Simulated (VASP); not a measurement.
# Y in VASP: single point with PBE

Aim: the single point of Y with PBE.

Everything below comes from runs of VASP 6.6.1. Logs are shortened: lines on timing, memory, paths and dates and some standing lists are left out, and cuts for length are marked.

### Step 1. The cell of the first run

The cell holds a sublattice, 1 atom: a = 4.299 Å, b = 4.299 Å, c = 4.299 Å, α = 60.00°, β = 60.00°, γ = 60.00°.

### Step 2. Single point, PBE

Input file INCAR:

```
SYSTEM = Y
PREC     = Accurate       ! precision mode
ENCUT    = 400            ! plane-wave cutoff, eV
EDIFF    = 1E-6           ! SCF threshold, eV
ISMEAR   = 0              ! smearing method
SIGMA    = 0.1            ! smearing width, eV
LREAL    = .False.        ! projectors in reciprocal space
LASPH    = .True.         ! aspherical terms in the spheres
NELM     = 120            ! most SCF steps
ALGO     = Normal         ! electronic algorithm
ISIF     = 2              ! what is computed and relaxed
LWAVE    = .False.        ! write WAVECAR
LCHARG   = .False.        ! write CHGCAR
GGA      = PE             ! functional
NBANDS   = 12             ! bands
GGA_COMPAT= .False.
```

Input file KPOINTS:

```
regular mesh
0
Gamma
  8 8 8
  0 0 0
```

Input file POSCAR:

```
Y
1.0
    0.0000000000      3.0400000000      3.0400000000
    3.0400000000      0.0000000000      3.0400000000
    3.0400000000      3.0400000000      0.0000000000
Y
1
Direct
    0.5000000000      0.5000000000      0.5000000000
```

Potentials or basis: VASP PAW PBE potentials, release 64 (Y_sv).

The run is started by

```bash
$ cat potpaw_PBE.64/Y_sv/POTCAR > POTCAR
$ mpirun -np 1 vasp_std > vasp.out
```

OUTCAR:

```text
SYSTEM = Y
   PREC = Accurate
   ENCUT = 400
   EDIFF = 1E-6
   ISMEAR = 0
   LREAL = .False.
   LASPH = .True.
   NELM = 120
   ISIF = 2
   GGA = PE

 ion  position               nearest neighbor table
   1  0.500  0.500  0.500-

  LATTYP: Found a face centered cubic cell.
 ALAT       =     6.0800000000

  Lattice vectors:

 A1 = (   0.0000000000,   3.0400000000,   3.0400000000)
 A2 = (   3.0400000000,   0.0000000000,   3.0400000000)
 A3 = (   3.0400000000,   3.0400000000,   0.0000000000)

Analysis of symmetry for initial positions (statically):
=====================================================================
 Subroutine PRICEL returns:
 Original cell was already a primitive cell.

 Routine SETGRP: Setting up the symmetry group for a
 face centered cubic supercell.

 Subroutine GETGRP returns: Found 48 space group operations
 (whereof 48 operations were pure point group operations)
 out of a pool of 48 trial point group operations.

The static configuration has the point symmetry O_h .

Analysis of symmetry for dynamics (positions and initial velocities):
=====================================================================
 Subroutine PRICEL returns:
 Original cell was already a primitive cell.

 Routine SETGRP: Setting up the symmetry group for a
 face centered cubic supercell.

 Subroutine GETGRP returns: Found 48 space group operations
 (whereof 48 operations were pure point group operations)
 out of a pool of 48 trial point group operations.

The dynamic configuration has the point symmetry O_h .

 Subroutine INISYM returns: Found 48 space group operations
 (whereof 48 operations are pure point group operations),
 and found     1 'primitive' translations

----------------------------------------------------------------------------------------

                                     Primitive cell

  volume of cell :      56.1889

  direct lattice vectors                    reciprocal lattice vectors
     0.000000000  3.040000000  3.040000000    -0.164473684  0.164473684  0.164473684
     3.040000000  0.000000000  3.040000000     0.164473684 -0.164473684  0.164473684
     3.040000000  3.040000000  0.000000000     0.164473684  0.164473684 -0.164473684

  length of vectors
     4.299209230  4.299209230  4.299209230     0.284876778  0.284876778  0.284876778

  position of ions in fractional coordinates (direct lattice)
     0.500000000  0.500000000  0.500000000

  ion indices of the primitive-cell ions
   primitive index   ion index
                 1           1

----------------------------------------------------------------------------------------

 KPOINTS: regular mesh

Automatic generation of k-mesh.
 Grid dimensions read from file:
 generate k-points for:    8    8    8

 Generating k-lattice:

  Cartesian coordinates                     Fractional coordinates (reciprocal lattice)
    -0.020559211  0.020559211  0.020559211     0.125000000  0.000000000  0.000000000
     0.020559211 -0.020559211  0.020559211     0.000000000  0.125000000  0.000000000
     0.020559211  0.020559211 -0.020559211     0.000000000  0.000000000  0.125000000

  Length of vectors
     0.035609597  0.035609597  0.035609597

  Shift w.r.t. Gamma in fractional coordinates (k-lattice)
     0.000000000  0.000000000  0.000000000

 Subroutine IBZKPT returns following result:
 ===========================================

 Found     29 irreducible k-points:

 Following reciprocal coordinates:
            Coordinates               Weight
  0.000000  0.000000  0.000000      1.000000
  0.125000  0.000000  0.000000      8.000000
  0.250000  0.000000  0.000000      8.000000
  0.375000  0.000000  0.000000      8.000000
  0.500000  0.000000  0.000000      4.000000
  0.125000  0.125000  0.000000      6.000000
[... 16 lines left out ...]
  0.500000  0.250000  0.125000     48.000000
 -0.375000  0.250000  0.125000     24.000000
 [... further k-points ...]
   k-points           NKPTS =     29   k-points in BZ     NKDIM =     29   number of bands    NBANDS=     12
   number of dos      NEDOS =    301   number of ions     NIONS =      1
   total plane-waves  NPLWV =  21952
   dimension x,y,z NGX =    28 NGY =   28 NGZ =   28
   dimension x,y,z NGXF=    56 NGYF=   56 NGZF=   56
   ions per type =               1
   NGX,Y,Z   is equivalent  to a cutoff of  10.83, 10.83, 10.83 a.u.
   NGXF,Y,Z  is equivalent  to a cutoff of  21.65, 21.65, 21.65 a.u.
 SYSTEM =  Y
   PREC   = accura    normal or accurate (medium, high low for compatibility)
   ISTART =      0    job   : 0-new  1-cont  2-samecut
   ICHARG =      2    charge: 1-file 2-atom 10-const
   ISPIN  =      1    spin polarized calculation?
   LNONCOLLINEAR =      F non collinear calculations
   LSORBIT =      F    spin-orbit coupling
   LASPH  =      T    aspherical Exc in radial PAW
   ENCUT  =  400.0 eV  29.40 Ry    5.42 a.u.   7.01  7.01  7.01*2*pi/ulx,y,z
   NELM   =    120;   NELMIN=  2; NELMDL= -5     # of ELM steps
   EDIFF  = 0.1E-05   stopping-criterion for ELM
   LREAL  =      F    real-space projection
   EDIFFG = 0.1E-04   stopping-criterion for IOM
   NSW    =      0    number of steps for IOM
   IBRION =     -1    ionic relax: 0-MD 1-quasi-New 2-CG
   NFREE  =      0    steps in history (QN), initial steepest desc. (CG)
   ISIF   =      2    stress and relaxation
   ISYM   =      2    0-nonsym 1-usesym 2-fastsym
   POTIM  = 0.5000    time-step for ionic-motion
   TEBEG  =    0.0;   TEEND  =   0.0 temperature during run
   PSTRESS=    0.0 pullay stress
   NELECT =      11.0000    total number of electrons
   NUPDOWN=      -1.0000    fix difference up-down
   EMIN   =  10.00;   EMAX   =-10.00  energy-range for DOS
   EFERMI =   0.00;   METHOD = LEGACY
   ISMEAR =     0;   SIGMA  =   0.10  broadening in eV -4-tet -1-fermi 0-gaus
   EFERMI_NEDOS =   21; number of points for ismear=-14 and -15
   IALGO  =     38    algorithm
   IMIX   =      4    mixing-type and parameters
     AMIX     =   0.40;   BMIX     =  1.00
     AMIX_MAG =   1.60;   BMIX_MAG =  1.00
  volume/ion in A,a.u.               =      56.19       379.18
  Fermi-wavevector in a.u.,A,eV,Ry     =   0.950580  1.796336 12.294264  0.903603
  Thomas-Fermi vector in A             =   2.078970
   LORBIT       =      0    0 simple, 1 ext, 2 COOP (PROOUT), +10 PAW based schemes
   GGA     = PE    functional components
   LHFCALC =     F    Hartree Fock is set to
   AEXX    =    0.0000 exact exchange contribution
   IVDW    =     0    specifies the selected vdW correction
   LEPSILON=     F    determine dielectric tensor
   LRPA    =     F    only Hartree local field effects (RPA)
 non-spin polarized calculation
 Gauss-broadening in eV      SIGMA  =   0.10
  energy-cutoff  :      400.00
  volume of cell :       56.19
 maximum number of plane-waves:      1036
   NGX = 13   NGY = 13   NGZ = 13

 number of electron      11.0000001 magnetization

 Free energy of the ion-electron system (eV)
  ---------------------------------------------------
  ext. energy  EPLUGINS =         0.00000000
  ---------------------------------------------------
  free energy    TOTEN  =        -5.46387891 eV

  energy without entropy =       -5.44813840  energy(sigma->0) =       -5.45600866

 E-fermi :   0.8719     XC(G=0):  -7.5819

 val. band max:        0.8671022438   @ k =  -0.3750   0.1250   0.0000
 cond. band min:       0.9191346748   @ k =   0.5000   0.2500   0.1250
 fundamental gap:      0.0520324310
 Fermi energy:         0.8719328847

 k-point     1 :       0.0000    0.0000    0.0000
  band No.  band energies     occupation
      1     -43.3664      2.00000
      2     -23.1998      2.00000
      3     -23.1998      2.00000
      4     -23.1998      2.00000
      5      -2.8486      2.00000
      6       1.9496      0.00000
      7       1.9496      0.00000
      8       1.9496      0.00000
      9       2.9083      0.00000
     10       2.9083      0.00000
     11       8.3297      0.00000
     12       9.9842      0.00000

 k-point     2 :       0.1250    0.0000    0.0000
  band No.  band energies     occupation
      1     -43.3658      2.00000
      2     -23.2105      2.00000
      3     -23.2014      2.00000
      4     -23.2014      2.00000
      5      -2.6209      2.00000
      6       1.7641      0.00000
      7       2.0339      0.00000
      8       2.0339      0.00000
      9       2.8525      0.00000
     10       2.8525      0.00000
     11       8.6200      0.00000
     12       8.8340      0.00000

 k-point     3 :       0.2500    0.0000    0.0000
  band No.  band energies     occupation
      1     -43.3642      2.00000
      2     -23.2360      2.00000
      3     -23.2053      2.00000
      4     -23.2053      2.00000
      5      -1.9810      2.00000
      6       1.3688      0.00000
      7       2.0921      0.00000
      8       2.0921      0.00000
      9       2.9379      0.00000
     10       2.9379      0.00000
     11       6.8971      0.00000
     12       8.9250      0.00000
[... 286 lines left out ...]
 k-point    23 :       0.5000    0.2500    0.1250
  band No.  band energies     occupation
      1     -43.3617      2.00000
      2     -23.2564      2.00000
      3     -23.2268      2.00000
      4     -23.2144      2.00000
      5      -0.5797      2.00000
      6       0.9191      0.50443
      7       1.4641      0.00000
      8       2.3910      0.00000
      9       3.1189      0.00000
     10       3.8021      0.00000
     11       5.1667      0.00000
     12       7.1503      0.00000

 k-point    24 :      -0.3750    0.2500    0.1250
  band No.  band energies     occupation
      1     -43.3612      2.00000
      2     -23.2624      2.00000
      3     -23.2294      2.00000
      4     -23.2168      2.00000
      5       0.0120      2.00000
      6       0.6558      1.99776
      7       1.4286      0.00000
      8       2.3049      0.00000
      9       3.3969      0.00000
     10       4.1236      0.00000
     11       4.1896      0.00000
     12       7.1809      0.00000

 [... further k-points ...]
[... 5 lines left out ...]
  --------------------------------------------------------------------------------------
  -------------------------------------------------------------------------------------
  Total       -2.9868446     -2.9868446     -2.9868446      0.0000000     -0.0000000      0.0000000
  in kB      -85.1672180    -85.1672180    -85.1672180      0.0000000     -0.0000000      0.0000000
  external PRESSURE =     -85.1672180 kB  Pullay stress =       0.0000000 kB

 VOLUME and BASIS-vectors are now :
 -----------------------------------------------------------------------------
  energy-cutoff  :      400.00
  volume of cell :       56.19
      direct lattice vectors                 reciprocal lattice vectors
     0.000000000  3.040000000  3.040000000    -0.164473684  0.164473684  0.164473684
     3.040000000  0.000000000  3.040000000     0.164473684 -0.164473684  0.164473684
     3.040000000  3.040000000  0.000000000     0.164473684  0.164473684 -0.164473684

 POSITION                                       TOTAL-FORCE (eV/Angst)
 -----------------------------------------------------------------------------------
      3.04000      3.04000      3.04000         0.000000     -0.000000      0.000000
 -----------------------------------------------------------------------------------
    total drift:                                0.000000      0.000000      0.000000

  FREE ENERGIE OF THE ION-ELECTRON SYSTEM (eV)
  ---------------------------------------------------
  free  energy   TOTEN  =        -5.4638789125 eV

  energy  without entropy=       -5.4481384018  energy(sigma->0) =       -5.45600866
```

Run time: 8.3 s. Hardware: 1 thread of Intel Xeon 6975P-C (Granite Rapids), shared host; peak memory 0.16 GiB.

What came out:

```
Free energy            : -5.4639 eV
Pressure               : -8.5 GPa
Band gap on the k mesh : zero (an odd number of electrons rules out a gap without spin polarisation)
```

Levels at points of the mesh, in eV from the Fermi level:
```csv
k point,band 3,band 4,band 5,band 6,band 7,band 8
"(0.00, 0.00, 0.00)",-24.07,-24.07,-3.72,1.08,1.08,1.08
"(0.50, 0.00, 0.00)",-24.08,-24.08,-1.45,-0.08,1.03,1.03
"(0.50, 0.50, 0.00)",-24.10,-24.10,-0.90,-0.28,0.76,2.70
```

The gap in the log of VASP goes by the Fermi energy; the results here count the filled bands.